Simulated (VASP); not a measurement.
A run of VASP 6.6.1 is set up as follows.

File INCAR:

```
SYSTEM = ZnSe
PREC = Accurate
ENCUT = 500
EDIFF = 1E-6
ISMEAR = 0
SIGMA = 0.02
LREAL = .FALSE.
LASPH = .TRUE.
NELM = 120
ALGO = Normal
ISIF = 2
LWAVE = .FALSE.
LCHARG = .FALSE.
GGA = PE
NBANDS = 16
GGA_COMPAT = .FALSE.
```

Contents of KPOINTS:

```
regular mesh
0
G
  8 8 8
  0 0 0
```

Contents of POSCAR:

```
ZnSe
1.0
    0.0000000000      2.8664716551      2.8664716551
    2.8664716551      0.0000000000      2.8664716551
    2.8664716551      2.8664716551      0.0000000000
Zn Se
1 1
Direct
    0.0000000000      0.0000000000      0.0000000000
    0.2500000000      0.2500000000      0.2500000000
```

Potentials or basis: VASP PAW PBE potentials, release 64 (Zn, Se).

Command:

```sh
$ cat potpaw_PBE.64/Zn/POTCAR potpaw_PBE.64/Se/POTCAR > POTCAR
$ mpirun -np 1 vasp_std > vasp.out
```

Estimate the band gap on the k mesh.

1.15 eV.

Predict the pressure.

0.2 GPa.

Timing: the PBE single point behind this (2 atoms in its input) took 14 s of wall time on one MPI rank of Intel Xeon 8481C. The host was shared with other jobs, which can slow a run.
